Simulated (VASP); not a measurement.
Input of a VASP 6.6.1 run:

The input INCAR:

```
SYSTEM = B16P15
ALGO     = Normal         ! electronic algorithm
EDIFF    = 1E-6           ! SCF threshold, eV
ENCUT    = 420            ! plane-wave cutoff, eV
GGA      = PE             ! functional
GGA_COMPAT= .FALSE.      
ISIF     = 2              ! what is computed and relaxed
ISMEAR   = -1             ! smearing method
LASPH    = .TRUE.         ! aspherical terms in the spheres
LCHARG   = .FALSE.        ! write CHGCAR
LREAL    = Auto         
LWAVE    = .FALSE.        ! write WAVECAR
NBANDS   = 82             ! bands
NELECT   = 120.0        
NELM     = 120            ! most SCF steps
PREC     = Accurate       ! precision mode
SIGMA    = 0.01           ! smearing width, eV
```

KPOINTS

```
Automatic mesh
0
Gamma
  1 1 1
  0.25 0.25 0.25
```

Contents of POSCAR:

```
B16P15
1.0
   -4.5480984000      4.5480984000     -4.5480984000
    4.5480984000      4.5480984000      4.5480984000
    4.5480984000     -4.5480984000     -4.5480984000
B P
16 15
Direct
   -0.0029626668     -0.0027911665     -0.0045720207
    0.0023606569      0.2479195481      0.7500218113
    0.0023247078      0.4998393394      0.4980775042
   -0.0029511235      0.7452809288      0.2473860284
    0.2477835572      0.0025423812      0.7500459972
    0.1943488074      0.1944888659      0.4446275833
    0.2477418914      0.4998464853      0.2526599908
    0.2543070528      0.7517991475      0.0019612592
    0.4997067566      0.0025203940      0.4980836606
    0.4997019194      0.2479070154      0.2527130899
    0.4996947735      0.4998509927      0.0554756027
    0.4996597039      0.8051856354      0.7499637651
    0.7450878811     -0.0027960037      0.2473529377
    0.7516512835      0.2544559062      0.0019855551
    0.8050430483      0.4998693520      0.7500020228
    0.7516498544      0.7518120100      0.5046235367
   -0.0003132078     -0.0001436864      0.7500415998
   -0.0038502905      0.2504078408      0.5005817376
   -0.0002973770      0.4998571491      0.2500335085
    0.0032342088      0.7539807186      0.0041182047
    0.2503168137     -0.0036352556      0.5006140588
    0.2502688816      0.2504237815      0.2464613562
    0.2455679059      0.4998347221     -0.0005708979
    0.2455715338      0.7492698487      0.7499920186
    0.4997294034     -0.0001218091      0.2500415338
    0.4997163210      0.2457458924     -0.0005069152
    0.4996713572      0.7492675400      0.4958661405
    0.7537733792      0.0033631638      0.0041222723
    0.7491491389      0.2457612834      0.7500472065
    0.7491087924      0.4998885908      0.4959048379
    0.7538152649      0.7539734628      0.2535685024
```

Potentials or basis: VASP PAW PBE potentials, release 64 (B, P).

The run is started by

```bash
$ cat potpaw_PBE.64/B/POTCAR potpaw_PBE.64/P/POTCAR > POTCAR
$ mpirun -np 1 vasp_std > vasp.out
```

Question: Predict the largest force.

Answer: 0.011 eV/Å.

Forces in eV/Å, atoms in the order of the input:
```
B    0.001  0.000  0.000
B   -0.001 -0.004  0.000
B    0.000  0.001  0.002
B   -0.002  0.002 -0.002
B   -0.001 -0.003  0.001
B    0.001 -0.006  0.004
B   -0.001  0.001  0.002
B    0.002  0.000  0.001
B   -0.002  0.001 -0.002
B   -0.002  0.004  0.003
B    0.000  0.000 -0.001
B    0.005  0.004  0.001
B    0.001 -0.001 -0.004
B   -0.001 -0.001 -0.001
B   -0.003  0.002 -0.006
B    0.001  0.002  0.003
P   -0.002  0.004  0.000
P   -0.006  0.003 -0.001
P    0.002  0.000  0.001
P   -0.006 -0.003 -0.001
P    0.002 -0.002  0.006
P    0.002 -0.006 -0.001
P    0.001  0.003 -0.006
P    0.001  0.005 -0.003
P    0.000 -0.005  0.002
P    0.005  0.001  0.002
P    0.007  0.000 -0.004
P   -0.003  0.002  0.008
P    0.001  0.007  0.004
P   -0.002 -0.004 -0.010
P    0.000 -0.005  0.002
```

Caveat: the k points lie up to 0.98 Å⁻¹ apart, too coarse for converged energies, forces and pressures; the cell carries a net charge on a neutralising background, which shifts energy and pressure.

Time and hardware: the PBE single point behind this (31 atoms in its input) took 2.3 min (wall time) on one MPI rank of Intel Xeon 8481C. The host was shared with other jobs, which can slow a run.
